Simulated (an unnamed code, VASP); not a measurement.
B5H9 in VASP and in the unnamed code

```
B H
1.0
    -3.62297    3.62297    2.65504
     3.62297   -3.62297    2.65504
     3.62297    3.62297   -2.65504
B H
5 9
Direct
  0.23037 0.23037 0.00000
  0.19335 0.01893 0.17442
  0.84452 0.01893 0.82558
  0.01893 0.19335 0.17442
  0.01893 0.84452 0.82558
  0.45312 0.45312 0.00000
  0.38119 0.04467 0.33653
  0.70814 0.04467 0.66347
  0.04467 0.38119 0.33653
  0.04467 0.70814 0.66347
  0.98120 0.71835 0.00000
  0.71835 0.98120 0.00000
  0.71835 0.71835 0.73715
  0.98120 0.98120 0.26285
```

Alike in both runs: task electric field gradients; functional PBEsol; k mesh 7 × 7 × 7; occupations fermi-dirac, width 0.05 eV; no spin polarisation.

|  | VASP | unnamed code |
| --- | --- | --- |
| version | VASP 6.6.1 | unnamed code |
| potentials or method | VASP PAW PBE potentials, release 64 (B, H) | plane-wave PAW, scalar-relativistic |
| plane-wave cutoff (eV) | 520 | 420 |
| valence electrons in the cell | 24 | 24 |

```csv
,VASP,unnamed code,unnamed code less VASP
gap on the k mesh at the Fermi level (eV),5.65,5.65,-0.002
pressure (GPa),0.8,0.8,+0.07
"traceless stress, the component that is largest in VASP (GPa)",0.31,0.32,+0.009
rms of the force components (eV/Å),0.178,0.181,+0.0031
size of Vzz on the site where it differs most (V/Å²),8.5,4.8,-3.68
```

VASP's potentials were made for PBE, not for PBEsol, and the unnamed code warns of the same on its side. Atom by atom the forces differ by 0.008 eV/Å (rms over components). The functional is the same, so the differences come from potentials, cutoffs and numerics.

Run times:

- unnamed code: 5.3 s of wall time on 1 thread of an AMD EPYC 9R45 (Zen 5), started by `dft run input.yaml --threads 1 --pin off --max-ram 3072MiB --backend cpu --events-out ev --progress --plain --runs-dir out`.

Each run was timed once on a host shared with other jobs, which can slow it. A time includes anything else that the run computed. The unnamed code was a development build. These times show the scale of the cost.
